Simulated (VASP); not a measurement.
Wanted: the native input for a VASP 6.6.1 run.

- Task: single point
- Functional: PBEsol
- Potentials or basis: VASP PAW PBE potentials, release 64 (P)
- Cutoff: 500 eV
- k mesh: 8 × 8 × 8
- Occupations: fermi-dirac, width 0.05 eV
- Spin: no spin polarisation
- Dipole correction: no
- Further INCAR settings: ALGO = Normal; EDIFF = 1e-06; NBANDS = 12

The structure of P lies in POSCAR:

```
P
1.0
    1.7125832605      0.9887604080      2.9700381961
   -1.7125832605      0.9887604080      2.9700381961
    0.0000000000     -1.9775208113      2.9700381977
P
2
Direct
    0.2332769325      0.2332769325      0.2332769325
    0.7667230675      0.7667230675      0.7667230675
```

One way to write it, as run:

INCAR

```
ALGO = Normal
EDIFF = 1E-6
ENCUT = 500
GGA = PS
GGA_COMPAT = False
ISIF = 2
ISMEAR = -1
LASPH = True
LCHARG = True
LELF = True
LREAL = False
LVHAR = True
LWAVE = False
NBANDS = 12
NELM = 120
PREC = Accurate
SIGMA = 0.05
```

KPOINTS

```
k-points
0
Gamma
  8 8 8
```

Potentials or basis: VASP PAW PBE potentials, release 64 (P).

Run with:

```sh
$ cat potpaw_PBE.64/P/POTCAR > POTCAR
$ mpirun -np 1 vasp_std > vasp.out
```

Results of the run:

The pressure is 0.1 GPa and the largest force is 0.030 eV/Å. The band gap on the k mesh is zero (bands 5 and 6 overlap by 1.06 eV).

Caveat: the PAW data sets were made with another functional, which shifts forces and pressure a little.

Wall time 30 s on 1 thread of Intel Xeon 8481C, on a shared host, peak memory 0.15 GiB.
